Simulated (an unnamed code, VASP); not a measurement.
AlCu3 in VASP and in the unnamed code

INCAR

```
SYSTEM = AlCu3
ALGO     = All            ! electronic algorithm
EDIFF    = 1E-7           ! SCF threshold, eV
EDIFFG   = -0.001         ! ionic threshold
ENCUT    = 590            ! plane-wave cutoff, eV
GGA      = PS             ! functional
GGA_COMPAT= .False.      
IBRION   = 2              ! ionic algorithm
ISEARCH  = 1            
ISIF     = 3              ! what is computed and relaxed
ISMEAR   = -1             ! smearing method
KPAR     = 4            
LASPH    = .True.         ! aspherical terms in the spheres
LCHARG   = .False.        ! write CHGCAR
LREAL    = .False.        ! projectors in reciprocal space
LWAVE    = .False.        ! write WAVECAR
NELM     = 300            ! most SCF steps
NELMIN   = 4            
NSW      = 80             ! ionic steps
PREC     = Accurate       ! precision mode
SIGMA    = 0.15           ! smearing width, eV
```

KPOINTS

```
k-points
0
Gamma
  12 12 8
  0 0 0
```

Contents of POSCAR:

```
AlCu3
1.0
    5.1407270490      0.0000000000      0.0000000000
   -2.5703635245      4.4520002184      0.0000000000
    0.0000000000      0.0000000000      4.1787532213
Al Cu
2 6
Direct
    0.6666666667      0.3333333333      0.2500000000
    0.3333333333      0.6666666667      0.7500000000
    0.3306224908      0.1653112454      0.7500000000
    0.8346887546      0.1653112454      0.7500000000
    0.8346887546      0.6693775092      0.7500000000
    0.6693775092      0.8346887546      0.2500000000
    0.1653112454      0.8346887546      0.2500000000
    0.1653112454      0.3306224908      0.2500000000
```

Input for the unnamed code:

```yaml
crystal:
  lattice:
    - [5.140727049, 0.0, 0.0]
    - [-2.5703635245, 4.4520002184, 0.0]
    - [0.0, 0.0, 4.1787532213]
  atoms:
    - { symbol: Al, position: [0.6666666667, 0.3333333333, 0.25] }
    - { symbol: Al, position: [0.3333333333, 0.6666666667, 0.75] }
    - { symbol: Cu, position: [0.3306224908, 0.1653112454, 0.75] }
    - { symbol: Cu, position: [0.8346887546, 0.1653112454, 0.75] }
    - { symbol: Cu, position: [0.8346887546, 0.6693775092, 0.75] }
    - { symbol: Cu, position: [0.6693775092, 0.8346887546, 0.25] }
    - { symbol: Cu, position: [0.1653112454, 0.8346887546, 0.25] }
    - { symbol: Cu, position: [0.1653112454, 0.3306224908, 0.25] }
basis:
  ecutwfc: 420
kpoints:
  mp_grid: { grid: [12, 12, 8] }
hamiltonian:
  xc: pbesol
scf:
  occupations: { method: fermi_dirac, width: 0.15 }
output:
  forces: true
  stress: true
  eigenvalues: true
relax:
  adjacent_minimum: "off"
  f_tol: 0.001
  max_steps: 60
  cell: { stress_tol: 0.01 }
```

Alike in both runs: task relaxation of cell and atoms; functional PBEsol; k mesh 12 × 12 × 8; occupations fermi-dirac, width 0.15 eV; no spin polarisation.

```csv
,VASP,unnamed code
version,VASP 6.6.1,unnamed code
potentials or method,"VASP PAW PBE potentials, release 64 (Al, Cu)","scalar-relativistic, plane waves, PAW"
plane-wave cutoff (eV),590,420
valence electrons in the cell,72,120
```

The unnamed code gave:

- gap on the k mesh at the Fermi level, each at its own relaxed structure (eV): none
- relaxed volume (Å³/atom): 11.97
- relaxed length of the cell vector where the two differ most in proportion (Å): 5.145

Task: What did VASP give for the same quantities?

Result: gap on the k mesh at the Fermi level, each at its own relaxed structure (eV): none; relaxed volume (Å³/atom): 12.02; relaxed length of the cell vector where the two differ most in proportion (Å): 5.152.

VASP's potentials were made for PBE, not for PBEsol. A gap of «none» marks a metal or a gap that the smearing closes. VASP's potentials hold 72 valence electrons a cell and the unnamed code's 120, so a difference there can come from the potentials and not from the codes.

Cost of the runs:

- unnamed code: 70 s of wall time on 2 threads of an Intel Xeon Platinum 8488C (Sapphire Rapids), started by `dft run input.yaml --threads 2 --pin off --max-ram 7168MiB --backend cpu --events-out ev --progress --plain --runs-dir out`.

Each time is that of a single run on a host shared with other jobs, which can slow it. The unnamed code's time covers its whole relaxation, of 4 steps. The unnamed code was a development build.
